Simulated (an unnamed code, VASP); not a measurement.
## MgAg2F6: VASP beside the unnamed code

```
Mg Ag F
1.0
     0.00000    3.82452    3.82452
     3.82452    0.00000    3.82452
     3.82452    3.82452    0.00000
Mg Ag F
1 2 6
Direct
  0.00000 0.00000 0.00000
  0.25000 0.25000 0.25000
  0.75000 0.75000 0.75000
  0.74830 0.25170 0.25170
  0.25170 0.74830 0.74830
  0.25170 0.74830 0.25170
  0.74830 0.25170 0.74830
  0.25170 0.25170 0.74830
  0.74830 0.74830 0.25170
```

Change from the starting cell: species swapped into the Tl2CrF6 type (Fm-3m, No. 225).

Alike in both runs: functional PBE; k mesh 8 × 8 × 8; occupations gaussian, width 0.1 eV; collinear spin.

The unnamed code relaxed the structure, and its values are those at the end. VASP's run is a single point on that final structure, the one shown.

|  | VASP | unnamed code |
| --- | --- | --- |
| version | VASP 6.6.1 | unnamed code |
| potentials or method | VASP PAW PBE potentials, release 64 (Mg, Ag, F) | scalar-relativistic, plane waves, PAW |
| plane-wave cutoff (eV) | 600 | 420 |
| valence electrons in the cell | 66 | 90 |

```csv
,VASP,unnamed code,unnamed code less VASP
gap on the k mesh at the Fermi level (eV),none,none,-
pressure (GPa),-0.5,0.0,+0.49
rms of the force components (eV/Å),0.004,0.004,-0.0002
net moment per atom (μB),0.22,0.22,0.000
size of the moment on the site where the two differ most (μB),0.37,0.38,+0.007
```

Site moments also hang on the region over which each program counts them. A gap of «none» marks a metal or a gap that the smearing closes. The functional is the same, so the differences come from potentials, cutoffs and numerics. VASP's potentials hold 66 valence electrons a cell and the unnamed code's 90, so a difference there can come from the potentials and not from the codes.

Time and hardware:

- unnamed code: 91 s of wall time on 1 thread of an Arm Neoverse V1, started by `dft run input.yaml --threads 1 --pin off --max-ram 2048MiB --backend cpu --events-out ev --progress --plain --runs-dir out`.

Each time is that of a single run on a shared host, so it is rough. The unnamed code's time covers its whole relaxation, of 3 steps. The unnamed code was a development build.
